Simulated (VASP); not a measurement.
Input of a VASP 6.6.1 run:

File INCAR:

```
PREC = Accurate ; ENCUT = 500
EDIFF = 1E-7 ; ISMEAR = 0
SIGMA = 0.05 ; LREAL = False
LASPH = True ; NELM = 120
ALGO = Normal ; ISIF = 4
LWAVE = False ; LCHARG = False
GGA = PE ; IBRION = 2
NSW = 60 ; EDIFFG = -0.04
GGA_COMPAT = False ; NELMIN = 4
```

KPOINTS

```
Automatic mesh
0
Gamma
  4 4 4
```

POSCAR

```
RaSi2
1.0
    4.2734408649      0.0000000000      0.0000000000
   -2.1367204325      3.7009083506      0.0000000000
    0.0000000000      0.0000000000      5.2531966473
Ra Si
1 2
Direct
    0.0000000000      0.0000000000      0.0000000000
    0.3333333333      0.6666666667      0.5000000000
    0.6666666667      0.3333333333      0.5000000000
```

Potentials or basis: VASP PAW PBE potentials, release 64 (Ra_sv, Si).

The run is started by

```bash
$ cat potpaw_PBE.64/Ra_sv/POTCAR potpaw_PBE.64/Si/POTCAR > POTCAR
$ mpirun -np 1 vasp_std > vasp.out
```

Question: What does it give for the band gap on the k mesh?

Answer: Zero (bands 9 and 10 overlap by 0.76 eV).

Final structure:
```
CELL_PARAMETERS angstrom
4.27344 0.00000 0.00000
-2.13672 3.70091 0.00000
0.00000 0.00000 5.25320
ATOMIC_POSITIONS crystal
Ra 0.00000 0.00000 0.00000
Si 0.33333 0.66667 0.50000
Si 0.66667 0.33333 0.50000
```

Caveat: the k points lie up to 0.42 Å⁻¹ apart in the final cell, too coarse for converged energies and pressures of a metal; spin-orbit coupling is left out, which moves the levels of the heavy elements.

Time and hardware: the PBE cell relaxation behind this (3 atoms in its input) took 27 s (wall time) on one MPI rank of Intel Xeon 8259CL. The host was shared with other jobs, which can slow a run.
